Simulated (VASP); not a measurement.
# PbSe (Fm-3m) in VASP: a series of runs

Runs on PbSe. Level: r2SCAN. Tasks: single point.

All numbers are computed with VASP 6.6.1; they aren't measurements. Logs are shortened: lines on timing, memory, paths and dates and some standing lists are left out, and cuts for length are marked.

## 1. The cell of the first run

Symmetry: Fm-3m, No. 225, cubic system. The conventional cell has a = 5.988 Å, b = 5.988 Å, c = 5.988 Å, α = 90.00°, β = 90.00°, γ = 90.00°. Within 3.9 Å of Pb (site symmetry m-3m) lie 6 Se at 2.99 Å. Se (site symmetry m-3m) has 6 Pb at 2.99 Å within 3.9 Å.

## 2. Single point, r2SCAN (26.84 Å³/atom)

Contents of POSCAR:

```
PbSe
1.0
    0.0000000000      2.9940493575      2.9940493575
    2.9940493575      0.0000000000      2.9940493575
    2.9940493575      2.9940493575      0.0000000000
Pb Se
1 1
Direct
    0.0000000000      0.0000000000      0.0000000000
    0.5000000000      0.5000000000      0.5000000000
```

Contents of INCAR.step1:

```
  ALGO = Normal
  EDIFF = 1E-5
  ENCUT = 550
  GGA = PE
  GGA_COMPAT = F
  ISMEAR = 0
  LASPH = T
  LCHARG = F
  LREAL = F
  LWAVE = T
  NBANDS = 17
  NELM = 120
  PREC = Accurate
  SIGMA = 0.02
```

Contents of INCAR.step2:

```
  ALGO = Normal
  EDIFF = 1E-6
  ENCUT = 550
  GGA_COMPAT = F
  ISIF = 2
  ISMEAR = 0
  ISTART = 1
  LASPH = T
  LCHARG = T
  LELF = T
  LMIXTAU = T
  LREAL = F
  LVHAR = T
  LWAVE = F
  METAGGA = R2SCAN
  NBANDS = 17
  NELM = 120
  PREC = Accurate
  SIGMA = 0.02
```

Contents of KPOINTS:

```
k-points
0
Gamma
  10 10 10
```

Potentials or basis: VASP PAW PBE potentials, release 64 (Pb_d, Se).

On the command line:

```bash
> cat potpaw_PBE.64/Pb_d/POTCAR potpaw_PBE.64/Se/POTCAR > POTCAR
> cp INCAR.step1 INCAR
> mpirun -np 1 vasp_std > vasp.out
> cp INCAR.step2 INCAR
> mpirun -np 1 vasp_std > vasp.out
```

OUTCAR:

```text
EDIFF = 1E-6
   ENCUT = 550
   ISIF = 2
   ISMEAR = 0
   ISTART = 1
   LASPH = T
   LREAL = F
   METAGGA = R2SCAN
   NELM = 120
   PREC = Accurate

 ion  position               nearest neighbor table
   1  0.000  0.000  0.000-   2 2.99   2 2.99   2 2.99   2 2.99   2 2.99   2 2.99
   2  0.500  0.500  0.500-   1 2.99   1 2.99   1 2.99   1 2.99   1 2.99   1 2.99

  LATTYP: Found a face centered cubic cell.
 ALAT       =     5.9880987150

  Lattice vectors:

 A1 = (   0.0000000000,   2.9940493575,   2.9940493575)
 A2 = (   2.9940493575,   0.0000000000,   2.9940493575)
 A3 = (   2.9940493575,   2.9940493575,   0.0000000000)

Analysis of symmetry for initial positions (statically):
=====================================================================
 Subroutine PRICEL returns:
 Original cell was already a primitive cell.

 Routine SETGRP: Setting up the symmetry group for a
 face centered cubic supercell.

 Subroutine GETGRP returns: Found 48 space group operations
 (whereof 48 operations were pure point group operations)
 out of a pool of 48 trial point group operations.

The static configuration has the point symmetry O_h .

Analysis of symmetry for dynamics (positions and initial velocities):
=====================================================================
 Subroutine PRICEL returns:
 Original cell was already a primitive cell.

 Routine SETGRP: Setting up the symmetry group for a
 face centered cubic supercell.

 Subroutine GETGRP returns: Found 48 space group operations
 (whereof 48 operations were pure point group operations)
 out of a pool of 48 trial point group operations.

The dynamic configuration has the point symmetry O_h .

 Subroutine INISYM returns: Found 48 space group operations
 (whereof 48 operations are pure point group operations),
 and found     1 'primitive' translations

----------------------------------------------------------------------------------------

                                     Primitive cell

  volume of cell :      53.6793

  direct lattice vectors                    reciprocal lattice vectors
     0.000000000  2.994049357  2.994049357    -0.166997915  0.166997915  0.166997915
     2.994049357  0.000000000  2.994049357     0.166997915 -0.166997915  0.166997915
     2.994049357  2.994049357  0.000000000     0.166997915  0.166997915 -0.166997915

  length of vectors
     4.234225208  4.234225208  4.234225208     0.289248873  0.289248873  0.289248873

  position of ions in fractional coordinates (direct lattice)
     0.000000000  0.000000000  0.000000000
     0.500000000  0.500000000  0.500000000

  ion indices of the primitive-cell ions
   primitive index   ion index
                 1           1
                 2           2

----------------------------------------------------------------------------------------

 KPOINTS: k-points

Automatic generation of k-mesh.
 Grid dimensions read from file:
 generate k-points for:   10   10   10

 Generating k-lattice:

  Cartesian coordinates                     Fractional coordinates (reciprocal lattice)
    -0.016699791  0.016699791  0.016699791     0.100000000  0.000000000  0.000000000
     0.016699791 -0.016699791  0.016699791     0.000000000  0.100000000  0.000000000
     0.016699791  0.016699791 -0.016699791     0.000000000  0.000000000  0.100000000

  Length of vectors
     0.028924887  0.028924887  0.028924887

  Shift w.r.t. Gamma in fractional coordinates (k-lattice)
     0.000000000  0.000000000  0.000000000

 Subroutine IBZKPT returns following result:
 ===========================================

 Found     47 irreducible k-points:

 Following reciprocal coordinates:
            Coordinates               Weight
  0.000000  0.000000  0.000000      1.000000
  0.100000  0.000000  0.000000      8.000000
  0.200000  0.000000  0.000000      8.000000
  0.300000  0.000000  0.000000      8.000000
  0.400000  0.000000  0.000000      8.000000
  0.500000  0.000000  0.000000      4.000000
[... 16 lines left out ...]
  0.300000  0.300000  0.000000      6.000000
  0.400000  0.300000  0.000000     24.000000
 [... further k-points ...]
   k-points           NKPTS =     47   k-points in BZ     NKDIM =     47   number of bands    NBANDS=     17
   number of dos      NEDOS =    301   number of ions     NIONS =      2
   total plane-waves  NPLWV =  32768
   dimension x,y,z NGX =    32 NGY =   32 NGZ =   32
   dimension x,y,z NGXF=    64 NGYF=   64 NGZF=   64
   ions per type =               1   1
   NGX,Y,Z   is equivalent  to a cutoff of  12.56, 12.56, 12.56 a.u.
   NGXF,Y,Z  is equivalent  to a cutoff of  25.13, 25.13, 25.13 a.u.
 SYSTEM =  unknown system
   PREC   = accura    normal or accurate (medium, high low for compatibility)
   ISTART =      1    job   : 0-new  1-cont  2-samecut
   ICHARG =      0    charge: 1-file 2-atom 10-const
   ISPIN  =      1    spin polarized calculation?
   LNONCOLLINEAR =      F non collinear calculations
   LSORBIT =      F    spin-orbit coupling
   LASPH  =      T    aspherical Exc in radial PAW
   ENCUT  =  550.0 eV  40.42 Ry    6.36 a.u.   8.10  8.10  8.10*2*pi/ulx,y,z
   NELM   =    120;   NELMIN=  2; NELMDL=  0     # of ELM steps
   EDIFF  = 0.1E-05   stopping-criterion for ELM
   LREAL  =      F    real-space projection
   EDIFFG = 0.1E-04   stopping-criterion for IOM
   NSW    =      0    number of steps for IOM
   IBRION =     -1    ionic relax: 0-MD 1-quasi-New 2-CG
   NFREE  =      0    steps in history (QN), initial steepest desc. (CG)
   ISIF   =      2    stress and relaxation
   ISYM   =      2    0-nonsym 1-usesym 2-fastsym
   POTIM  = 0.5000    time-step for ionic-motion
   TEBEG  =    0.0;   TEEND  =   0.0 temperature during run
   PSTRESS=    0.0 pullay stress
   NELECT =      20.0000    total number of electrons
   NUPDOWN=      -1.0000    fix difference up-down
   EMIN   =  10.00;   EMAX   =-10.00  energy-range for DOS
   EFERMI =   0.00;   METHOD = LEGACY
   ISMEAR =     0;   SIGMA  =   0.02  broadening in eV -4-tet -1-fermi 0-gaus
   EFERMI_NEDOS =   21; number of points for ismear=-14 and -15
   IALGO  =     38    algorithm
   IMIX   =      4    mixing-type and parameters
     AMIX     =   0.40;   BMIX     =  1.00
     AMIX_MAG =   1.60;   BMIX_MAG =  1.00
  volume/ion in A,a.u.               =      26.84       181.12
  Fermi-wavevector in a.u.,A,eV,Ry     =   1.178011  2.226117 18.880928  1.387709
  Thomas-Fermi vector in A             =   2.314347
   LORBIT       =      0    0 simple, 1 ext, 2 COOP (PROOUT), +10 PAW based schemes
   METAGGA = R2SCAN    functional components
   LHFCALC =     F    Hartree Fock is set to
   AEXX    =    0.0000 exact exchange contribution
   IVDW    =     0    specifies the selected vdW correction
   LEPSILON=     F    determine dielectric tensor
   LRPA    =     F    only Hartree local field effects (RPA)
 non-spin polarized calculation
 Gauss-broadening in eV      SIGMA  =   0.02
  energy-cutoff  :      550.00
  volume of cell :       53.68
 maximum number of plane-waves:      1596
   NGX = 17   NGY = 17   NGZ = 17

 number of electron      20.0000001 magnetization

 Free energy of the ion-electron system (eV)
  ---------------------------------------------------
  ext. energy  EPLUGINS =         0.00000000
  ---------------------------------------------------
  free energy    TOTEN  =       -71.84745809 eV

  energy without entropy =      -71.84745809  energy(sigma->0) =      -71.84745809

 E-fermi :   6.0544     XC(G=0): -10.4008

 val. band max:        5.8666739494   @ k =   0.5000   0.0000   0.0000
 cond. band min:       6.1923979307   @ k =   0.5000   0.0000   0.0000
 fundamental gap:      0.3257239813
 Fermi energy:         6.0543896031

 k-point     1 :       0.0000    0.0000    0.0000
  band No.  band energies     occupation
      1     -11.8167      2.00000
      2     -11.8167      2.00000
      3     -11.8152      2.00000
      4     -11.8152      2.00000
      5     -11.8152      2.00000
      6      -8.9873      2.00000
[... 9 lines left out ...]
     16      12.5789      0.00000
     17      14.2134      0.00000

 k-point     2 :       0.1000    0.0000    0.0000
  band No.  band energies     occupation
      1     -11.8199      2.00000
      2     -11.8199      2.00000
      3     -11.8147      2.00000
      4     -11.8113      2.00000
      5     -11.8113      2.00000
      6      -8.8986      2.00000
[... 9 lines left out ...]
     16      12.8338      0.00000
     17      15.1739      0.00000

 k-point     3 :       0.2000    0.0000    0.0000
  band No.  band energies     occupation
      1     -11.8290      2.00000
      2     -11.8290      2.00000
      3     -11.8140      2.00000
      4     -11.8006      2.00000
      5     -11.8006      2.00000
      6      -8.6449      2.00000
[... 9 lines left out ...]
     16      13.4547      0.00000
     17      16.9195      0.00000

 k-point     4 :       0.3000    0.0000    0.0000
  band No.  band energies     occupation
      1     -11.8403      2.00000
      2     -11.8403      2.00000
      3     -11.8134      2.00000
      4     -11.7874      2.00000
      5     -11.7874      2.00000
      6      -8.2719      2.00000
[... 9 lines left out ...]
     16      14.3915      0.00000
     17      18.5757      0.00000
[... 343 lines left out ...]
      1     -11.8518      2.00000
      2     -11.8405      2.00000
      3     -11.8093      2.00000
      4     -11.7938      2.00000
      5     -11.7866      2.00000
      6      -8.1279      2.00000
[... 9 lines left out ...]
     16      16.0411      0.00000
     17      16.5241      0.00000

 k-point    23 :       0.3000    0.3000    0.0000
  band No.  band energies     occupation
      1     -11.9280      2.00000
      2     -11.8307      2.00000
      3     -11.8005      2.00000
      4     -11.7781      2.00000
      5     -11.7781      2.00000
      6      -7.9716      2.00000
[... 9 lines left out ...]
     16      16.5450      0.00000
     17      16.9708      0.00000

 k-point    24 :       0.4000    0.3000    0.0000
  band No.  band energies     occupation
      1     -11.9549      2.00000
      2     -11.8308      2.00000
      3     -11.8026      2.00000
      4     -11.7720      2.00000
      5     -11.7687      2.00000
      6      -7.6600      2.00000
[... 9 lines left out ...]
     16      17.1578      0.00000
     17      17.9235      0.00000

 [... further k-points ...]

------------------------ aborting loop because EDIFF is reached ----------------------------------------

  FORCE on cell =-STRESS in cart. coord.  units (eV):
  Direction    XX          YY          ZZ          XY          YZ          ZX
  --------------------------------------------------------------------------------------
  -------------------------------------------------------------------------------------
  Total        1.9945294      1.9945294      1.9945294      0.0000000      0.0000000      0.0000000
  in kB       59.5311335     59.5311335     59.5311335      0.0000000      0.0000000      0.0000000
  external PRESSURE =      59.5311335 kB  Pullay stress =       0.0000000 kB

 VOLUME and BASIS-vectors are now :
 -----------------------------------------------------------------------------
  energy-cutoff  :      550.00
  volume of cell :       53.68
      direct lattice vectors                 reciprocal lattice vectors
     0.000000000  2.994049357  2.994049357    -0.166997915  0.166997915  0.166997915
     2.994049357  0.000000000  2.994049357     0.166997915 -0.166997915  0.166997915
     2.994049357  2.994049357  0.000000000     0.166997915  0.166997915 -0.166997915

 POSITION                                       TOTAL-FORCE (eV/Angst)
 -----------------------------------------------------------------------------------
      0.00000      0.00000      0.00000         0.000000      0.000000      0.000000
      2.99405      2.99405      2.99405         0.000000     -0.000000      0.000000
 -----------------------------------------------------------------------------------
    total drift:                                0.000000     -0.000000     -0.000000

  FREE ENERGIE OF THE ION-ELECTRON SYSTEM (eV)
  ---------------------------------------------------
  free  energy   TOTEN  =       -71.8474580912 eV

  energy  without entropy=      -71.8474580912  energy(sigma->0) =      -71.84745809
```

Run time: 2 min. Hardware: 1 thread of Intel Xeon 8481C, shared host; peak memory 0.21 GiB.

Results:

```yaml
Free_energy: -71.8475 eV
Pressure: 6.0 GPa
Band_gap_on_the_k_mesh: 0.33 eV
```

Caveat: the cell stands under pressure; the PAW data sets were made with another functional, which shifts forces and pressure a little; spin-orbit coupling is left out, which moves the levels of the heavy elements. A k mesh can miss the band edges.

(Continued in part 2 of 2.)
